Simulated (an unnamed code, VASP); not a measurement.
**One calculation of BiAu, two programs**

```
Bi Au
1.0
     2.17128   -2.16739    0.00030
     2.17128    2.16739    0.00030
    -0.16103    0.00000    5.59064
Bi Au
1 1
Direct
  0.00000 0.00000 0.50000
  0.00000 0.00000 0.00000
```

Alike in both runs: functional PBEsol; k mesh 14 × 14 × 8; occupations gaussian, width 0.1 eV; no spin polarisation.

The unnamed code relaxed the structure, and its values are those at the end. VASP's run is a single point on that final structure, the one shown.

|  | VASP | unnamed code |
| --- | --- | --- |
| version | VASP 6.6.1 | unnamed code |
| potentials or method | VASP PAW PBE potentials, release 64 (Bi_d, Au), cutoff 520 eV | scalar-relativistic, plane waves, PAW |
| valence electrons in the cell | 26 | 34 |

|  | VASP | unnamed code | unnamed code less VASP |
| --- | --- | --- | --- |
| gap on the k mesh at the Fermi level (eV) | none | none | - |
| pressure (GPa) | -0.1 | 0.0 | +0.06 |

VASP's potentials were made for PBE, not for PBEsol. A gap of «none» marks a metal or a gap that the smearing closes. The functional is the same, so the differences come from potentials, cutoffs and numerics. VASP's potentials hold 26 valence electrons a cell and the unnamed code's 34, so a difference there can come from the potentials and not from the codes.

Spin-orbit coupling is off throughout.

How long it took:

- unnamed code: 6.1 min of wall time on 1 thread of an Intel Xeon at 2.5 GHz (Skylake/Cascade Lake), started by `dft run input.yaml --threads 1 --pin off --max-ram 2560MiB --backend cpu --events-out ev --progress --plain --runs-dir out`.

Each run was timed once on a shared host, so it is rough. The unnamed code's time covers its whole relaxation, of 7 steps. The unnamed code was a development build.
